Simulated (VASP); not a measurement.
Wanted: the native input for a VASP 6.6.1 run.

| Item | Value |
| --- | --- |
| Task | single point |
| Functional | PBE |
| Potentials or basis | VASP PAW PBE potentials, release 64 (Zr_sv, B) |
| Cutoff | 520 eV |
| k mesh | 12 × 12 × 12 |
| Occupations | gaussian, width 0.05 eV |
| Spin | no spin polarisation |
| Dipole correction | no |
| Further INCAR settings | ALGO = Normal; EDIFF = 1e-06; NBANDS = 14 |

The structure of ZrB lies in POSCAR:

```
ZrB
1.0
    0.0189764695      2.4281849137      2.4134171361
    2.4425747214     -0.0404901885      2.4728837942
    2.4107144384      2.4557912887     -0.0086299055
Zr B
1 1
Direct
    0.5002129428      0.5081497974      0.4972965498
   -0.0002129428     -0.0081497974      0.0027034502
```

This cell differs from its parent crystal: atoms moved at random and the cell strained at random.

The input as run:

INCAR

```
SYSTEM = ZrB
ALGO     = Normal         ! electronic algorithm
EDIFF    = 1E-6           ! SCF threshold, eV
ENCUT    = 520            ! plane-wave cutoff, eV
GGA      = PE             ! functional
ISIF     = 2              ! what is computed and relaxed
ISMEAR   = 0              ! smearing method
LASPH    = .TRUE.         ! aspherical terms in the spheres
LCHARG   = .FALSE.        ! write CHGCAR
LREAL    = .FALSE.        ! projectors in reciprocal space
LWAVE    = .FALSE.        ! write WAVECAR
NBANDS   = 14             ! bands
NELM     = 100            ! most SCF steps
PREC     = Accurate       ! precision mode
SIGMA    = 0.05           ! smearing width, eV
```

KPOINTS

```
k-points
0
G
  12 12 12
  0 0 0
```

Potentials or basis: VASP PAW PBE potentials, release 64 (Zr_sv, B).

Run with:

```bash
$ cat potpaw_PBE.64/Zr_sv/POTCAR potpaw_PBE.64/B/POTCAR > POTCAR
$ mpirun -np 1 vasp_std > vasp.out
```

Results of the run:

```json
{
  "Pressure": "2.3 GPa",
  "Largest force": "0.358 eV/Å",
  "Band gap on the k mesh": "zero (an odd number of electrons rules out a gap without spin polarisation)"
}
```

Caveat: the cell differs from its parent crystal (atoms moved at random and the cell strained at random); the stress differs along the axes, from -0 to 6 GPa; an odd number of electrons without spin polarisation forces a metal; a magnetic or distorted state may lie lower.

Run time: 9.7 min on 1 thread of Intel Xeon 8259CL (shared host), peak memory 0.47 GiB.
